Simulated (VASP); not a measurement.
Set up this calculation in VASP 6.6.1, as the native input.

* Task: single point
* Functional: PBE
* Dispersion: D4
* Potentials or basis: VASP PAW PBE potentials, release 64 (Bi_d, Pt)
* Cutoff: 520 eV
* k mesh: 4 × 4 × 4
* Occupations: methfessel-paxton, width 0.05 eV
* Spin: no spin polarisation
* Dipole correction: no
* Further INCAR settings: ALGO = Normal; EDIFF = 1e-06; NBANDS = 30

The structure of BiPt3 lies in POSCAR:

```
BiPt3
1.0
    4.2532400000      0.0263300000     -0.0335900000
    0.0263300000      4.1907800000     -0.0181900000
   -0.0335900000     -0.0181900000      4.1584400000
Bi Pt
1 3
Direct
    0.9300000000      0.9932400000      0.9601700000
   -0.0002705557      0.4843658765      0.5018524283
    0.5310400000      0.0087000000      0.5046500000
    0.5212500000      0.5225600000      0.0232200000
```

One way to write it, as run:

INCAR

```
PREC = Accurate
ENCUT = 520
EDIFF = 1E-6
ISMEAR = 1
SIGMA = 0.05
LREAL = F
LASPH = T
NELM = 100
ALGO = Normal
ISIF = 2
LWAVE = F
LCHARG = F
GGA = PE
IVDW = 13
NBANDS = 30
```

KPOINTS

```
Automatic mesh
0
Gamma
  4 4 4
```

Potentials or basis: VASP PAW PBE potentials, release 64 (Bi_d, Pt).

Command:

```console
$ cat potpaw_PBE.64/Bi_d/POTCAR potpaw_PBE.64/Pt/POTCAR > POTCAR
$ mpirun -np 1 vasp_std > vasp.out
```

Results of the run:

| Quantity | Value |
| --- | --- |
| Pressure | -0.2 GPa |
| Largest force | 3.161 eV/Å |
| Dispersion energy per atom | -0.692 eV |

Caveat: the k points lie up to 0.38 Å⁻¹ apart; pairwise dispersion overbinds metals, which lowers pressure and volume; forces of over 1 eV/Å act on the atoms, so gaps and moduli don't describe the material at rest.

Wall time 20 s on 1 thread of Intel(R) Xeon(R) 6975P-C (Granite Rapids), on a shared host, peak memory 0.22 GiB.
